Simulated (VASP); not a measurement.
# BaTiO3 (Amm2) in VASP: further runs, part 2 of 2

VASP 6.6.1.

### Step 3. Single point, LDA

The input, INCAR:

```
SYSTEM = BaTiO3
ALGO     = Normal         ! electronic algorithm
EDIFF    = 1E-6           ! SCF threshold, eV
ENCUT    = 600            ! plane-wave cutoff, eV
GGA      = CA             ! functional
GGA_COMPAT= .FALSE.      
ISIF     = 2              ! what is computed and relaxed
ISMEAR   = 0              ! smearing method
LASPH    = .TRUE.         ! aspherical terms in the spheres
LCHARG   = .FALSE.        ! write CHGCAR
LREAL    = .FALSE.        ! projectors in reciprocal space
LWAVE    = .FALSE.        ! write WAVECAR
NBANDS   = 28             ! bands
NELM     = 120            ! most SCF steps
PREC     = Accurate       ! precision mode
SIGMA    = 0.02           ! smearing width, eV
```

The input, KPOINTS:

```
k-points
0
G
  8 8 8
  0 0 0
```

The input, POSCAR:

```
BaTiO3
1.0
    3.9240863572      0.0000000000      0.0000000000
    0.0000000000      2.7941556457      2.7991756404
    0.0000000000     -2.7941556457      2.7991756404
Ba Ti O
1 1 3
Direct
    0.0000000000      0.0017091161      0.0017091161
    0.5000000000      0.5117403855      0.5117403855
    0.5000000000      0.9854802404      0.4910524255
    0.5000000000      0.4910524255      0.9854802404
    0.0000000000      0.4899178327      0.4899178327
```

Potentials or basis: VASP PAW LDA potentials, release 64 (Ba_sv, Ti_sv, O).

On the command line:

```
$ cat potpaw_LDA.64/Ba_sv/POTCAR potpaw_LDA.64/Ti_sv/POTCAR potpaw_LDA.64/O/POTCAR > POTCAR
$ mpirun -np 1 vasp_std > vasp.out
```

OUTCAR:

```text
SYSTEM = BaTiO3
   EDIFF = 1E-6
   ENCUT = 600
   GGA = CA
   ISIF = 2
   ISMEAR = 0
   LASPH = .TRUE.
   LREAL = .FALSE.
   NELM = 120
   PREC = Accurate

 ion  position               nearest neighbor table
   1  0.000  0.002  0.002-   5 2.73   4 2.76   3 2.76   3 2.76   4 2.76   5 2.79   5 2.79   4 2.82
                             3 2.82   3 2.82   4 2.82   5 2.87   2 3.37   2 3.37   2 3.41   2 3.41
   2  0.500  0.512  0.512-   3 1.88   4 1.88   5 1.97   5 1.97   3 2.08   4 2.08   1 3.37   1 3.37
                             1 3.41   1 3.41   1 3.41   1 3.41   1 3.46   1 3.46
   3  0.500  0.985  0.491-   2 1.88   2 2.08   1 2.76   1 2.76   1 2.82   1 2.82
   4  0.500  0.491  0.985-   2 1.88   2 2.08   1 2.76   1 2.76   1 2.82   1 2.82
   5  0.000  0.490  0.490-   2 1.97   2 1.97   1 2.73   1 2.79   1 2.79   1 2.87

  LATTYP: Found a base centered orthorhombic cell.
 ALAT       =     5.5883112914
 B/A-ratio  =     1.0017966052
 C/A-ratio  =     0.7021953776

  Lattice vectors:

 A1 = (   0.0000000000,   2.7941556457,  -2.7991756404)
 A2 = (   0.0000000000,   2.7941556457,   2.7991756404)
 A3 = (   3.9240863572,   0.0000000000,   0.0000000000)

[... 184 lines left out ...]
 cond. band min:       5.8272466044   @ k =   0.0000   0.0000   0.0000
 fundamental gap:      1.9599975203
 Fermi energy:         3.9616595449

 k-point     1 :       0.0000    0.0000    0.0000
  band No.  band energies     occupation
      1     -51.7062      2.00000
      2     -28.3806      2.00000
      3     -28.3737      2.00000
      4     -28.3499      2.00000
      5     -20.7163      2.00000
      6     -12.8025      2.00000
[... 733 lines left out ...]
     27      12.1156      0.00000
     28      13.7446      0.00000

 [... further k-points ...]

------------------------ aborting loop because EDIFF is reached ----------------------------------------

  FORCE on cell =-STRESS in cart. coord.  units (eV):
  Direction    XX          YY          ZZ          XY          YZ          ZX
  --------------------------------------------------------------------------------------
  -------------------------------------------------------------------------------------
  Total        0.8413049      0.8678859      0.8518283      0.0000000      0.0000000      0.0000000
  in kB       21.9591096     22.6529057     22.2337817      0.0000000      0.0000000      0.0000000
  external PRESSURE =      22.2819323 kB  Pullay stress =       0.0000000 kB

 VOLUME and BASIS-vectors are now :
 -----------------------------------------------------------------------------
  energy-cutoff  :      600.00
  volume of cell :       61.38
      direct lattice vectors                 reciprocal lattice vectors
     3.924086357  0.000000000  0.000000000     0.254836390  0.000000000  0.000000000
     0.000000000  2.794155646  2.799175640     0.000000000  0.178944935  0.178624018
     0.000000000 -2.794155646  2.799175640     0.000000000 -0.178944935  0.178624018

 POSITION                                       TOTAL-FORCE (eV/Angst)
 -----------------------------------------------------------------------------------
      0.00000      0.00000      0.00957         0.000000      0.000000     -0.036157
      1.96204      0.00000      2.86490         0.000000      0.000000     -0.076253
      1.96204      1.38151      4.13307         0.000000      0.030135      0.047048
      1.96204     -1.38151      4.13307         0.000000     -0.030135      0.047048
      0.00000      0.00000      2.74273         0.000000      0.000000      0.018314
 -----------------------------------------------------------------------------------
    total drift:                                0.000000      0.000001      0.000027

  FREE ENERGIE OF THE ION-ELECTRON SYSTEM (eV)
  ---------------------------------------------------
  free  energy   TOTEN  =       -44.1653938722 eV

  energy  without entropy=      -44.1653938722  energy(sigma->0) =      -44.16539387
```

OSZICAR:

```text
N       E                     dE             d eps       ncg     rms          rms(c)
DAV:   1     0.459076567453E+03    0.45908E+03   -0.22845E+04  5880   0.173E+03
DAV:   2    -0.298835701128E+01   -0.46206E+03   -0.43892E+03  6524   0.458E+02
DAV:   3    -0.521047474592E+02   -0.49116E+02   -0.48617E+02  8052   0.143E+02
DAV:   4    -0.544605960048E+02   -0.23558E+01   -0.23511E+01  8916   0.271E+01
DAV:   5    -0.545213289571E+02   -0.60733E-01   -0.60717E-01  7872   0.360E+00    0.240E+01
DAV:   6    -0.444489369269E+02    0.10072E+02   -0.54407E+01  8356   0.685E+01    0.102E+01
DAV:   7    -0.443482448085E+02    0.10069E+00   -0.97163E+00  7860   0.234E+01    0.733E+00
DAV:   8    -0.441667064660E+02    0.18154E+00   -0.78837E-01  7160   0.847E+00    0.301E+00
DAV:   9    -0.441848215435E+02   -0.18115E-01   -0.22248E-01  8072   0.316E+00    0.126E+00
DAV:  10    -0.441661584460E+02    0.18663E-01   -0.11473E-01  6928   0.368E+00    0.281E-01
DAV:  11    -0.441654396243E+02    0.71882E-03   -0.50692E-03  7316   0.666E-01    0.661E-02
DAV:  12    -0.441654412685E+02   -0.16442E-05   -0.30643E-04  7804   0.140E-01    0.512E-02
DAV:  13    -0.441653934349E+02    0.47834E-04   -0.27750E-04  7196   0.174E-01    0.139E-02
DAV:  14    -0.441653944051E+02   -0.97020E-06   -0.26557E-05  7088   0.467E-02    0.704E-03
DAV:  15    -0.441653938722E+02    0.53290E-06   -0.62222E-06  7396   0.235E-02
   1 F= -.44165394E+02 E0= -.44165394E+02  d E =-.465382E-14
```

Wall time 3.2 min (1 thread of Oxide Virtual Turin-like, shared host); peak memory 0.28 GiB.

Results:

```
Free energy            : -44.1654 eV
Pressure               : 2.2 GPa
Largest force          : 0.076 eV/Å
Band gap on the k mesh : 1.96 eV (least direct gap 2.19 eV)
```

Forces on the atoms (eV/Å):
```
Ba   0.000  0.000 -0.036
Ti   0.000  0.000 -0.076
O    0.000  0.030  0.047
O    0.000 -0.030  0.047
O    0.000  0.000  0.018
```

Caveat: spin-orbit coupling is left out, which moves the levels of the heavy elements.

### Step 4. Relaxation of cell and atoms, LDA

The input, INCAR:

```
ALGO     = Normal         # electronic algorithm
EDIFF    = 1E-7           # SCF threshold, eV
EDIFFG   = -0.002         # ionic threshold
ENCUT    = 600            # plane-wave cutoff, eV
GGA_COMPAT= False        
IBRION   = 2              # ionic algorithm
ISIF     = 3              # what is computed and relaxed
ISMEAR   = 0              # smearing method
LASPH    = True           # aspherical terms in the spheres
LCHARG   = False          # write CHGCAR
LREAL    = False          # projectors in reciprocal space
LWAVE    = False          # write WAVECAR
NELM     = 120            # most SCF steps
NELMIN   = 4            
NSW      = 100            # ionic steps
PREC     = Accurate       # precision mode
SIGMA    = 0.02           # smearing width, eV
```

The input, KPOINTS:

```
k-points
0
Gamma
  8 8 8
```

The input, POSCAR:

```
BaTiO3
1.0
    3.9238451583      0.0000000000      0.0000000000
    0.0000000000      2.7938760953      2.7992283069
    0.0000000000     -2.7938760953      2.7992283069
Ba Ti O
1 1 3
Direct
    0.0000000000      0.0020830166      0.0020830166
    0.5000000000      0.5116592446      0.5116592446
    0.5000000000      0.9852925298      0.4910499970
    0.5000000000      0.4910499970      0.9852925298
    0.0000000000      0.4898152121      0.4898152121
```

On the command line:

```
$ cat potpaw_LDA.64/Ba_sv/POTCAR potpaw_LDA.64/Ti_sv/POTCAR potpaw_LDA.64/O/POTCAR > POTCAR
$ mpirun -np 1 vasp_std > vasp.out
```

Wall time 15 min (1 thread of Oxide Virtual Turin-like, shared host); peak memory 0.28 GiB.

It converged, with:

| Item | Value |
| --- | --- |
| Free energy | -44.1703 eV |
| Relaxed volume | 12.42 Å³/atom |
| Relaxed cell | a = 3.939 Å, b = 3.971 Å, c = 3.971 Å, α = 89.90°, β = 90.00°, γ = 90.00° |
| Space group after relaxing (to 0.1 Å) | Amm2 (No. 38) |
| Energy gained by relaxing | 1.1 meV/atom |
| Ionic steps | 14 |
| Pressure after relaxing | 0.0 GPa |
| Band gap on the k mesh | 1.94 eV (least direct gap 2.18 eV) |

The path:
```csv
step,energy change (eV),largest force (eV/Å),pressure (GPa),volume (Å³)
1,0.0000,0.0680,2.27,61.37
2,0.0024,0.1218,-2.62,62.93
3,-0.0051,0.0390,-0.01,62.07
4,-0.0051,0.0394,0.02,62.06
5,-0.0052,0.0239,0.04,62.07
6,-0.0052,0.0097,0.03,62.09
7,-0.0052,0.0090,0.03,62.09
8,-0.0053,0.0028,-0.04,62.11
9,-0.0053,0.0032,-0.04,62.11
10,-0.0053,0.0036,-0.04,62.11
11,-0.0053,0.0024,-0.01,62.09
12,-0.0053,0.0027,0.02,62.08
13,-0.0053,0.0025,0.01,62.09
14,-0.0053,0.0010,0.00,62.10
```

Final structure:
```
CELL_PARAMETERS angstrom
3.93860 0.00000 0.00000
0.00000 2.80527 2.81005
0.00000 -2.80527 2.81005
ATOMIC_POSITIONS crystal
Ba 0.00000 0.00109 0.00109
Ti 0.50000 0.51162 0.51162
O 0.50000 0.98534 0.49148
O 0.50000 0.49148 0.98534
O 0.00000 0.49037 0.49037
```

Levels at points of the mesh, in eV from the valence-band top:
```tsv
k point	band 17	band 18	band 19	band 20	band 21	band 22	band 23	band 24
(0.00, 0.00, 0.00)	-1.18	-0.32	-0.31	-0.24	1.94	2.06	2.12	4.39
(0.50, 0.00, 0.00)	-1.84	-1.74	-0.97	-0.87	2.27	3.72	3.80	4.40
(0.00, 0.50, 0.00)	-1.93	-1.81	-0.84	-0.75	2.15	3.74	3.76	4.39
(0.50, 0.50, 0.00)	-1.70	-0.88	-0.87	-0.10	3.78	3.78	4.16	5.12
(0.00, 0.50, 0.50)	-1.67	-0.87	-0.84	-0.18	3.75	3.77	4.13	5.26
(0.50, 0.50, 0.50)	-2.38	-0.08	-0.01	0.00	4.41	4.42	4.48	6.69
```

Caveat: spin-orbit coupling is left out, which moves the levels of the heavy elements. A k mesh can miss the band edges.

### Step 5. The runs side by side

```csv
task,cell,k mesh,smearing,gap on the mesh (eV),pressure (GPa),largest force (eV/Å)
single point,"as given, atomic positions A",6 × 6 × 6,gaussian 0.1 eV,1.96,2.3,0.06
single point,"as given, atomic positions B",8 × 8 × 8,gaussian 0.02 eV,1.96,2.2,0.08
relaxation of cell and atoms,"relaxed, atomic positions A",8 × 8 × 8,gaussian 0.02 eV,1.94,0.0,-
```

Alike in all rows: level LDA; potentials or basis VASP PAW LDA potentials, release 64 (Ba_sv, Ti_sv, O); no spin polarisation; cutoff (eV) 600.

Caveats: spin-orbit coupling is left out, which moves the levels of the heavy elements.

Total energies depend on the potentials used, so only differences within one code and one set of settings carry meaning.
